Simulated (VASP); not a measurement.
Wanted: the native input for a VASP 6.6.1 run.

```
Task                   : single point
Functional             : r2SCAN
Potentials or basis    : VASP PAW PBE potentials, release 64 (Cu_sv_GW, N)
Cutoff                 : 900 eV
k mesh                 : 6 × 6 × 6
Occupations            : fermi-dirac, width 0.02 eV
Spin                   : no spin polarisation
Dipole correction      : no
Further INCAR settings : ALGO = Normal; EDIFF = 1e-06; NBANDS = 39
```

The system is Cu3N.

```xyz
4
Lattice="3.7894 0.0000 0.0000 0.0000 3.7894 0.0000 0.0000 0.0000 3.7894" Properties=species:S:1:pos:R:3 pbc="T T T"
Cu    1.8947    0.0000    0.0000
Cu    0.0000    1.8947    0.0000
Cu    0.0000    0.0000    1.8947
N     0.0000    0.0000    0.0000
```

The input as run:

POSCAR

```
Cu3N
1.0
    3.7893700930      0.0000000000      0.0000000000
    0.0000000000      3.7893700930      0.0000000000
    0.0000000000      0.0000000000      3.7893700930
Cu N
3 1
Direct
    0.5000000000      0.0000000000      0.0000000000
    0.0000000000      0.5000000000      0.0000000000
    0.0000000000      0.0000000000      0.5000000000
    0.0000000000      0.0000000000      0.0000000000
```

INCAR.step1

```
PREC     = Accurate       # precision mode
ENCUT    = 900            # plane-wave cutoff, eV
ISMEAR   = -1             # smearing method
SIGMA    = 0.02           # smearing width, eV
LREAL    = False          # projectors in reciprocal space
LASPH    = True           # aspherical terms in the spheres
NELM     = 120            # most SCF steps
NBANDS   = 39             # bands
GGA      = PE             # functional
ALGO     = Normal         # electronic algorithm
EDIFF    = 1E-5           # SCF threshold, eV
LWAVE    = True           # write WAVECAR
LCHARG   = False          # write CHGCAR
GGA_COMPAT= False
```

INCAR.step2

```
PREC     = Accurate       # precision mode
ENCUT    = 900            # plane-wave cutoff, eV
EDIFF    = 1E-6           # SCF threshold, eV
ISMEAR   = -1             # smearing method
SIGMA    = 0.02           # smearing width, eV
LREAL    = False          # projectors in reciprocal space
LASPH    = True           # aspherical terms in the spheres
NELM     = 120            # most SCF steps
ALGO     = Normal         # electronic algorithm
ISIF     = 2              # what is computed and relaxed
LWAVE    = False          # write WAVECAR
LCHARG   = False          # write CHGCAR
METAGGA  = R2SCAN         # meta-GGA
LMIXTAU  = True         
NBANDS   = 39             # bands
ISTART   = 1            
GGA_COMPAT= False
```

KPOINTS

```
regular mesh
0
Gamma
  6 6 6
```

Potentials or basis: VASP PAW PBE potentials, release 64 (Cu_sv_GW, N).

Run with:

```bash
$ cat potpaw_PBE.64/Cu_sv_GW/POTCAR potpaw_PBE.64/N/POTCAR > POTCAR
$ cp INCAR.step1 INCAR
$ mpirun -np 1 vasp_std > vasp.out
$ cp INCAR.step2 INCAR
$ mpirun -np 1 vasp_std > vasp.out
```

It gave:

```json
{"Pressure": "-0.4 GPa", "Band gap on the k mesh": "0.21 eV (least direct gap 0.80 eV)"}
```

Caveat: semilocal functionals underestimate gaps, and a narrow one can read as zero; the PAW data sets were made with another functional, which shifts forces and pressure a little.

Wall time 5.2 min on 1 thread of AMD EPYC 9R45 96-Core Processor (Zen 5) (shared host), peak memory 0.28 GiB.
